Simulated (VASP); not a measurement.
# TiCo3 in VASP: a series of runs

The runs below take TiCo3 through single point, with PBEsol.

Program: VASP 6.6.1. These are calculated values, not measurements. Logs are shortened: lines on timing, memory, paths and dates and some standing lists are left out, and cuts for length are marked.

## Step 1: The cell of the first run

The structure is cubic, space group Pm-3m (No. 221). Conventional cell: a = 3.595 Å, b = 3.595 Å, c = 3.595 Å, α = 90.00°, β = 90.00°, γ = 90.00°. Co (site symmetry 4/mmm) has 8 Co at 2.54 Å and 4 Ti at 2.54 Å within 3.4 Å. Ti (site symmetry m-3m) has 12 Co at 2.54 Å within 3.4 Å.

## Step 2: Single point, PBEsol, collinear spin, ferromagnetic start (11.61 Å³/atom)

The input, INCAR:

```
  ALGO = All
  EDIFF = 1E-6
  ENCUT = 550
  GGA = PS
  GGA_COMPAT = False
  ISEARCH = 1
  ISIF = 2
  ISMEAR = -1
  ISPIN = 2
  KPAR = 4
  LASPH = True
  LCHARG = False
  LMAXMIX = 4
  LORBIT = 11
  LREAL = False
  LWAVE = False
  MAGMOM = 2 2 2 1
  NBANDS = 32
  NELM = 300
  PREC = Accurate
  SIGMA = 0.05
```

The input, KPOINTS:

```
k-points
0
Gamma
  8 8 8
```

The input, POSCAR:

```
TiCo3
1.0
    3.5946496958      0.0000000000      0.0000000000
    0.0000000000      3.5946496958      0.0000000000
    0.0000000000      0.0000000000      3.5946496958
Co Ti
3 1
Direct
    0.5000000000      0.5000000000      0.0000000000
    0.5000000000      0.0000000000      0.5000000000
    0.0000000000      0.5000000000      0.5000000000
    0.0000000000      0.0000000000      0.0000000000
```

Potentials or basis: VASP PAW PBE potentials, release 64 (Co, Ti_sv).

The run is started by

```bash
$ cat potpaw_PBE.64/Co/POTCAR potpaw_PBE.64/Ti_sv/POTCAR > POTCAR
$ mpirun -np 4 vasp_std > vasp.out
```

OUTCAR:

```text
EDIFF = 1E-6
   ENCUT = 550
   GGA = PS
   ISIF = 2
   ISMEAR = -1
   ISPIN = 2
   LASPH = True
   LORBIT = 11
   LREAL = False
   NELM = 300
   PREC = Accurate

 ion  position               nearest neighbor table
   1  0.500  0.500  0.000-   2 2.54   3 2.54   4 2.54   2 2.54   3 2.54   2 2.54   4 2.54   2 2.54
                             3 2.54   4 2.54   3 2.54   4 2.54
   2  0.500  0.000  0.500-   1 2.54   3 2.54   4 2.54   1 2.54   4 2.54   1 2.54   3 2.54   1 2.54
                             3 2.54   4 2.54   4 2.54   3 2.54
   3  0.000  0.500  0.500-   1 2.54   2 2.54   4 2.54   1 2.54   4 2.54   2 2.54   4 2.54   4 2.54
                             1 2.54   2 2.54   1 2.54   2 2.54
   4  0.000  0.000  0.000-   1 2.54   2 2.54   3 2.54   2 2.54   3 2.54   1 2.54   3 2.54   3 2.54
                             1 2.54   2 2.54   2 2.54   1 2.54

  LATTYP: Found a simple cubic cell.
 ALAT       =     3.5946496958

  Lattice vectors:

 A1 = (   3.5946496958,   0.0000000000,   0.0000000000)
 A2 = (   0.0000000000,   3.5946496958,   0.0000000000)
 A3 = (   0.0000000000,   0.0000000000,   3.5946496958)

Analysis of symmetry for initial positions (statically):
=====================================================================
 Subroutine PRICEL returns:
 Original cell was already a primitive cell.

 Routine SETGRP: Setting up the symmetry group for a
 simple cubic supercell.

 Subroutine GETGRP returns: Found 48 space group operations
 (whereof 48 operations were pure point group operations)
 out of a pool of 48 trial point group operations.

The static configuration has the point symmetry O_h .

Analysis of symmetry for dynamics (positions and initial velocities):
=====================================================================
 Subroutine PRICEL returns:
 Original cell was already a primitive cell.

 Routine SETGRP: Setting up the symmetry group for a
 simple cubic supercell.

 Subroutine GETGRP returns: Found 48 space group operations
 (whereof 48 operations were pure point group operations)
 out of a pool of 48 trial point group operations.

The dynamic configuration has the point symmetry O_h .

Analysis of structural, dynamic, and magnetic symmetry:
=====================================================================
 Subroutine PRICEL returns:
 Original cell was already a primitive cell.

 Routine SETGRP: Setting up the symmetry group for a
 simple cubic supercell.

 Subroutine GETGRP returns: Found 48 space group operations
 (whereof 48 operations were pure point group operations)
 out of a pool of 48 trial point group operations.

The overall configuration has the point symmetry O_h .

 Subroutine INISYM returns: Found 48 space group operations
 (whereof 48 operations are pure point group operations),
 and found     1 'primitive' translations

----------------------------------------------------------------------------------------

                                     Primitive cell

  volume of cell :      46.4483

  direct lattice vectors                    reciprocal lattice vectors
     3.594649696  0.000000000  0.000000000     0.278191224  0.000000000  0.000000000
     0.000000000  3.594649696  0.000000000     0.000000000  0.278191224  0.000000000
     0.000000000  0.000000000  3.594649696     0.000000000  0.000000000  0.278191224

  length of vectors
     3.594649696  3.594649696  3.594649696     0.278191224  0.278191224  0.278191224

  position of ions in fractional coordinates (direct lattice)
     0.500000000  0.500000000  0.000000000
     0.500000000  0.000000000  0.500000000
     0.000000000  0.500000000  0.500000000
     0.000000000  0.000000000  0.000000000

  ion indices of the primitive-cell ions
   primitive index   ion index
                 1           1
                 2           2
                 3           3
                 4           4

----------------------------------------------------------------------------------------

 KPOINTS: k-points

Automatic generation of k-mesh.
 Grid dimensions read from file:
 generate k-points for:    8    8    8

 Generating k-lattice:

  Cartesian coordinates                     Fractional coordinates (reciprocal lattice)
     0.034773903  0.000000000  0.000000000     0.125000000  0.000000000  0.000000000
     0.000000000  0.034773903  0.000000000     0.000000000  0.125000000  0.000000000
     0.000000000  0.000000000  0.034773903     0.000000000  0.000000000  0.125000000

  Length of vectors
     0.034773903  0.034773903  0.034773903

  Shift w.r.t. Gamma in fractional coordinates (k-lattice)
     0.000000000  0.000000000  0.000000000

 Subroutine IBZKPT returns following result:
 ===========================================

 Found     35 irreducible k-points:

 Following reciprocal coordinates:
            Coordinates               Weight
  0.000000  0.000000  0.000000      1.000000
  0.125000  0.000000  0.000000      6.000000
  0.250000  0.000000  0.000000      6.000000
  0.375000  0.000000  0.000000      6.000000
  0.500000  0.000000  0.000000      3.000000
  0.125000  0.125000  0.000000     12.000000
[... 16 lines left out ...]
  0.375000  0.375000  0.125000     24.000000
  0.500000  0.375000  0.125000     24.000000
 [... further k-points ...]
   k-points           NKPTS =     35   k-points in BZ     NKDIM =     35   number of bands    NBANDS=     32
   number of dos      NEDOS =    301   number of ions     NIONS =      4
   total plane-waves  NPLWV =  21952
   dimension x,y,z NGX =    28 NGY =   28 NGZ =   28
   dimension x,y,z NGXF=    56 NGYF=   56 NGZF=   56
   ions per type =               3   1
   NGX,Y,Z   is equivalent  to a cutoff of  12.95, 12.95, 12.95 a.u.
   NGXF,Y,Z  is equivalent  to a cutoff of  25.90, 25.90, 25.90 a.u.
 SYSTEM =  unknown system
   PREC   = accura    normal or accurate (medium, high low for compatibility)
   ISTART =      0    job   : 0-new  1-cont  2-samecut
   ICHARG =      2    charge: 1-file 2-atom 10-const
   ISPIN  =      2    spin polarized calculation?
   LNONCOLLINEAR =      F non collinear calculations
   LSORBIT =      F    spin-orbit coupling
   LASPH  =      T    aspherical Exc in radial PAW
   ENCUT  =  550.0 eV  40.42 Ry    6.36 a.u.   6.87  6.87  6.87*2*pi/ulx,y,z
   NELM   =    300;   NELMIN=  2; NELMDL= -5     # of ELM steps
   EDIFF  = 0.1E-05   stopping-criterion for ELM
   LREAL  =      F    real-space projection
   EDIFFG = 0.1E-04   stopping-criterion for IOM
   NSW    =      0    number of steps for IOM
   IBRION =     -1    ionic relax: 0-MD 1-quasi-New 2-CG
   NFREE  =      0    steps in history (QN), initial steepest desc. (CG)
   ISIF   =      2    stress and relaxation
   ISYM   =      2    0-nonsym 1-usesym 2-fastsym
   POTIM  = 0.5000    time-step for ionic-motion
   TEBEG  =    0.0;   TEEND  =   0.0 temperature during run
   PSTRESS=    0.0 pullay stress
   NELECT =      39.0000    total number of electrons
   NUPDOWN=      -1.0000    fix difference up-down
   EMIN   =  10.00;   EMAX   =-10.00  energy-range for DOS
   EFERMI =   0.00;   METHOD = LEGACY
   ISMEAR =    -1;   SIGMA  =   0.05  broadening in eV -4-tet -1-fermi 0-gaus
   EFERMI_NEDOS =   21; number of points for ismear=-14 and -15
   IALGO  =     58    algorithm
   IMIX   =      4    mixing-type and parameters
     AMIX     =   0.40;   BMIX     =  1.00
     AMIX_MAG =   1.60;   BMIX_MAG =  1.00
  volume/ion in A,a.u.               =      11.61        78.36
  Fermi-wavevector in a.u.,A,eV,Ry     =   1.544447  2.918582 32.454219  2.385318
  Thomas-Fermi vector in A             =   2.649967
   LORBIT       =     11    0 simple, 1 ext, 2 COOP (PROOUT), +10 PAW based schemes
   GGA     = PS    functional components
   LHFCALC =     F    Hartree Fock is set to
   AEXX    =    0.0000 exact exchange contribution
   IVDW    =     0    specifies the selected vdW correction
   LEPSILON=     F    determine dielectric tensor
   LRPA    =     F    only Hartree local field effects (RPA)
 spin polarized calculation
  energy-cutoff  :      550.00
  volume of cell :       46.45
 maximum number of plane-waves:      1382
 NGX is ok and might be reduce to    28
   NGX = 13   NGY = 13   NGZ = 13

 number of electron      39.0000041 magnetization       2.5869958

 Free energy of the ion-electron system (eV)
  ---------------------------------------------------
  ext. energy  EPLUGINS =         0.00000000
  ---------------------------------------------------
  free energy    TOTEN  =       -32.66212172 eV

  energy without entropy =      -32.62140735  energy(sigma->0) =      -32.64176454

 E-fermi :  10.0366     XC(G=0): -13.3398

 val. band max:       10.0288019184   @ k =   0.5000   0.0000   0.0000
 cond. band min:      10.0485102684   @ k =   0.2500   0.1250   0.1250
 fundamental gap:      0.0197083500
 Fermi energy:        10.0365609829

 spin component 1

 k-point     1 :       0.0000    0.0000    0.0000
  band No.  band energies     occupation
      1     -46.1094      1.00000
      2     -22.4604      1.00000
      3     -22.4604      1.00000
      4     -22.4604      1.00000
      5       1.9694      1.00000
      6       5.4909      1.00000
[... 23 lines left out ...]
     30      21.2061      0.00000
     31      21.2061      0.00000

 k-point     2 :       0.1250    0.0000    0.0000
  band No.  band energies     occupation
      1     -46.1088      1.00000
      2     -22.4695      1.00000
      3     -22.4607      1.00000
      4     -22.4607      1.00000
      5       2.1766      1.00000
      6       5.5657      1.00000
[... 23 lines left out ...]
     30      21.1265      0.00000
     31      22.1484      0.00000

 k-point     3 :       0.2500    0.0000    0.0000
  band No.  band energies     occupation
      1     -46.1072      1.00000
      2     -22.4914      1.00000
      3     -22.4615      1.00000
      4     -22.4615      1.00000
      5       2.7763      1.00000
      6       5.6753      1.00000
[... 703 lines left out ...]
     30      20.9788      0.00000
     31      21.3846      0.00000

 k-point    24 :       0.5000    0.3750    0.1250
  band No.  band energies     occupation
      1     -46.1024      1.00000
      2     -22.5109      1.00000
      3     -22.5026      1.00000
      4     -22.4695      1.00000
      5       5.6554      1.00000
      6       6.0159      1.00000
[... 23 lines left out ...]
     30      20.2447      0.00000
     31      21.7761      0.00000

 [... further k-points ...]

 spin component 2

 k-point     1 :       0.0000    0.0000    0.0000
  band No.  band energies     occupation
      1     -46.4487      1.00000
      2     -22.8043      1.00000
      3     -22.8043      1.00000
      4     -22.8043      1.00000
      5       1.9502      1.00000
      6       5.9342      1.00000
[... 23 lines left out ...]
     30      21.4076      0.00000
     31      21.4957      0.00000

 k-point     2 :       0.1250    0.0000    0.0000
  band No.  band energies     occupation
      1     -46.4481      1.00000
      2     -22.8132      1.00000
      3     -22.8046      1.00000
      4     -22.8046      1.00000
      5       2.1583      1.00000
      6       6.0087      1.00000
[... 23 lines left out ...]
     30      21.3907      0.00000
     31      22.4952      0.00000

 k-point     3 :       0.2500    0.0000    0.0000
  band No.  band energies     occupation
      1     -46.4466      1.00000
      2     -22.8349      1.00000
      3     -22.8054      1.00000
      4     -22.8054      1.00000
      5       2.7621      1.00000
      6       6.0761      1.00000
[... 703 lines left out ...]
     30      21.1295      0.00000
     31      21.5748      0.00000

 k-point    24 :       0.5000    0.3750    0.1250
  band No.  band energies     occupation
      1     -46.4418      1.00000
      2     -22.8543      1.00000
      3     -22.8460      1.00000
      4     -22.8132      1.00000
      5       5.8146      1.00000
      6       6.2120      1.00000
[... 23 lines left out ...]
     30      20.3827      0.00000
     31      22.0120      0.00000

 [... further k-points ...]

 [bands above 31 left out]

------------------------ aborting loop because EDIFF is reached ----------------------------------------

  FORCE on cell =-STRESS in cart. coord.  units (eV):
  Direction    XX          YY          ZZ          XY          YZ          ZX
  --------------------------------------------------------------------------------------
  -------------------------------------------------------------------------------------
  Total       -2.3233684     -2.3233684     -2.3233684     -0.0000000     -0.0000000      0.0000000
  in kB      -80.1417704    -80.1417704    -80.1417704     -0.0000000     -0.0000000      0.0000000
  external PRESSURE =     -80.1417704 kB  Pullay stress =       0.0000000 kB

 VOLUME and BASIS-vectors are now :
 -----------------------------------------------------------------------------
  energy-cutoff  :      550.00
  volume of cell :       46.45
      direct lattice vectors                 reciprocal lattice vectors
     3.594649696  0.000000000  0.000000000     0.278191224  0.000000000  0.000000000
     0.000000000  3.594649696  0.000000000     0.000000000  0.278191224  0.000000000
     0.000000000  0.000000000  3.594649696     0.000000000  0.000000000  0.278191224

 POSITION                                       TOTAL-FORCE (eV/Angst)
 -----------------------------------------------------------------------------------
      1.79732      1.79732      0.00000         0.000000      0.000000      0.000000
      1.79732      0.00000      1.79732         0.000000      0.000000      0.000000
      0.00000      1.79732      1.79732         0.000000      0.000000      0.000000
      0.00000      0.00000      0.00000         0.000000      0.000000      0.000000
 -----------------------------------------------------------------------------------
    total drift:                                0.000000      0.000000      0.000000

  FREE ENERGIE OF THE ION-ELECTRON SYSTEM (eV)
  ---------------------------------------------------
  free  energy   TOTEN  =       -32.6621217227 eV

  energy  without entropy=      -32.6214125594  energy(sigma->0) =      -32.64176714

 total charge

# of ion       s       p       d       tot
------------------------------------------
    1        0.505   0.507   7.309   8.321
    2        0.505   0.507   7.309   8.321
    3        0.505   0.507   7.309   8.321
    4        2.267   6.194   1.939  10.401
--------------------------------------------------
tot          3.781   7.716  23.865  35.362

 magnetization (x)

# of ion       s       p       d       tot
------------------------------------------
    1       -0.006  -0.023   1.058   1.029
    2       -0.006  -0.023   1.058   1.029
    3       -0.006  -0.023   1.058   1.029
    4       -0.009  -0.028  -0.356  -0.392
--------------------------------------------------
tot         -0.026  -0.098   2.819   2.694
```

Run time: 32 s. Hardware: 4 MPI ranks of AMD EPYC 9R45 (Zen 5), shared host; peak memory 0.3 GiB.

Results:

| Quantity | Value |
| --- | --- |
| Free energy | -32.6621 eV |
| Pressure | -8.0 GPa |
| Net moment | 2.59 μB per cell |
| Site moments | Co +1.03; Ti -0.39 μB |
| Valence electrons inside the program's atomic spheres | Co 8.32; Ti 10.40 |

Levels at points of the mesh, in eV from the Fermi level:
Spin up:
```tsv
k point	band 17	band 18	band 19	band 20	band 21	band 22	band 23	band 24	band 25	band 26
(0.00, 0.00, 0.00)	-0.31	-0.01	-0.01	-0.01	2.20	2.20	3.13	3.13	3.13	3.35
(0.50, 0.00, 0.00)	-1.18	-1.12	-1.12	-0.69	-0.01	1.08	1.08	1.63	2.45	3.25
(0.50, 0.50, 0.00)	-1.50	-1.50	-1.38	-0.98	-0.90	1.55	1.55	1.60	1.60	2.32
(0.50, 0.50, 0.50)	-0.24	-0.24	-0.24	-0.21	0.70	0.70	0.70	1.77	1.77	1.77
```
Spin down:
| k point | band 15 | band 16 | band 17 | band 18 | band 19 | band 20 | band 21 | band 22 |
| --- | --- | --- | --- | --- | --- | --- | --- | --- |
| (0.00, 0.00, 0.00) | 0.40 | 0.40 | 0.97 | 1.15 | 1.15 | 1.15 | 2.59 | 2.59 |
| (0.50, 0.00, 0.00) | -0.63 | -0.32 | -0.21 | -0.21 | -0.02 | 0.58 | 1.14 | 1.14 |
| (0.50, 0.50, 0.00) | -1.36 | -1.23 | -0.39 | -0.33 | -0.33 | -0.07 | 0.10 | 1.62 |
| (0.50, 0.50, 0.50) | -0.73 | -0.73 | -0.13 | 0.60 | 0.60 | 0.60 | 0.96 | 0.96 |

Caveat: the cell stands under tension; the PAW data sets were made with another functional, which shifts forces and pressure a little.

## Step 3: Single point, PBEsol, collinear spin, ferromagnetic start (atoms moved at random)

The input, INCAR:

```
SYSTEM = TiCo3
ALGO = Normal
EDIFF = 1E-6
ENCUT = 520
GGA = PS
ISIF = 2
ISMEAR = -1
ISPIN = 2
KPAR = 2
LASPH = .True.
LCHARG = .False.
LMAXMIX = 4
LORBIT = 11
LREAL = .False.
LWAVE = .False.
MAGMOM = 2 2 2 1
NBANDS = 32
NELM = 150
PREC = Accurate
SIGMA = 0.05
```

The input, KPOINTS:

```
k-points
0
Gamma
  8 8 8
  0 0 0
```

The input, POSCAR:

```
TiCo3
1.0
    3.5710000000      0.0000000000      0.0000000000
    0.0000000000      3.5710000000      0.0000000000
    0.0000000000      0.0000000000      3.5710000000
Co Ti
3 1
Direct
    0.4934180000      0.5041760000     -0.0023780000
    0.5045610000     -0.0050650000      0.5025660000
   -0.0135290000      0.5045120000      0.5042030000
   -0.0096540000      0.0092580000     -0.0112400000
```

Potentials or basis: VASP PAW PBE potentials, release 64 (Co, Ti_sv).

The run is started by

```bash
$ cat potpaw_PBE.64/Co/POTCAR potpaw_PBE.64/Ti_sv/POTCAR > POTCAR
$ mpirun -np 2 vasp_std > vasp.out
```

Wall time 9 min (2 MPI ranks of Intel Xeon Platinum 8488C (Sapphire Rapids), shared host); peak memory 0.58 GiB.

It converged, with:

```yaml
Free_energy: -32.6597 eV
Pressure: -7.9 GPa
Largest_force: 0.566 eV/Å
Net_moment: 0.87 μB per cell
Site_moments: Co +0.35, +0.34 (each value once); Ti -0.13 μB
Valence_electrons_inside_the_program's_atomic_spheres: Co 8.36, 8.37 (each value once); Ti 10.43
```

Forces in eV/Å, atoms in the order of the input:
```
Co  -0.067 -0.030  0.124
Co  -0.459  0.222 -0.245
Co   0.283 -0.045 -0.301
Ti   0.244 -0.148  0.422
```

Stress tensor (GPa, compression positive):
```
-7.91 -0.21  0.09
-0.21 -7.83 -0.10
 0.09 -0.10 -7.92
```

Levels at points of the mesh, in eV from the Fermi level:
Spin up:
| k point | band 17 | band 18 | band 19 | band 20 | band 21 | band 22 | band 23 | band 24 |
| --- | --- | --- | --- | --- | --- | --- | --- | --- |
| (0.00, 0.00, 0.00) | 0.20 | 0.47 | 0.48 | 0.48 | 2.39 | 2.43 | 3.29 | 3.31 |
| (0.50, 0.00, 0.00) | -0.75 | -0.74 | -0.71 | -0.19 | 0.47 | 1.18 | 1.20 | 1.84 |
| (0.00, 0.50, 0.00) | -0.74 | -0.73 | -0.73 | -0.18 | 0.48 | 1.18 | 1.19 | 1.84 |
| (0.00, 0.00, 0.50) | -0.75 | -0.74 | -0.72 | -0.19 | 0.46 | 1.18 | 1.21 | 1.85 |
| (0.50, 0.50, 0.00) | -1.11 | -1.06 | -1.01 | -0.55 | -0.54 | 1.70 | 1.70 | 1.97 |
| (0.00, 0.50, 0.50) | -1.12 | -1.05 | -1.03 | -0.54 | -0.53 | 1.69 | 1.70 | 1.98 |
| (0.50, 0.00, 0.50) | -1.11 | -1.05 | -1.01 | -0.55 | -0.54 | 1.69 | 1.69 | 1.98 |
| (0.50, 0.50, 0.50) | -0.09 | 0.24 | 0.25 | 0.26 | 0.80 | 0.81 | 0.82 | 2.06 |
Spin down:
```csv
k point,band 15,band 16,band 17,band 18,band 19,band 20,band 21,band 22,band 23,band 24
"(0.00, 0.00, 0.00)",0.11,0.12,0.65,0.82,0.82,0.83,2.53,2.57,3.30,3.31
"(0.50, 0.00, 0.00)",-0.93,-0.55,-0.46,-0.44,-0.30,0.28,0.82,1.19,1.21,1.98
"(0.00, 0.50, 0.00)",-0.90,-0.57,-0.45,-0.42,-0.33,0.29,0.82,1.19,1.20,1.97
"(0.00, 0.00, 0.50)",-0.91,-0.57,-0.46,-0.43,-0.32,0.28,0.79,1.19,1.24,1.99
"(0.50, 0.50, 0.00)",-1.54,-1.23,-0.70,-0.63,-0.60,-0.28,-0.22,1.70,1.71,2.16
"(0.00, 0.50, 0.50)",-1.54,-1.23,-0.73,-0.61,-0.60,-0.27,-0.20,1.69,1.71,2.19
"(0.50, 0.00, 0.50)",-1.55,-1.25,-0.71,-0.60,-0.59,-0.27,-0.21,1.68,1.69,2.18
"(0.50, 0.50, 0.50)",-0.88,-0.87,-0.05,0.59,0.61,0.64,0.77,0.79,0.82,2.23
```

Caveat: the cell differs from its parent crystal (atoms moved at random); the cell stands under tension; the PAW data sets were made with another functional, which shifts forces and pressure a little.
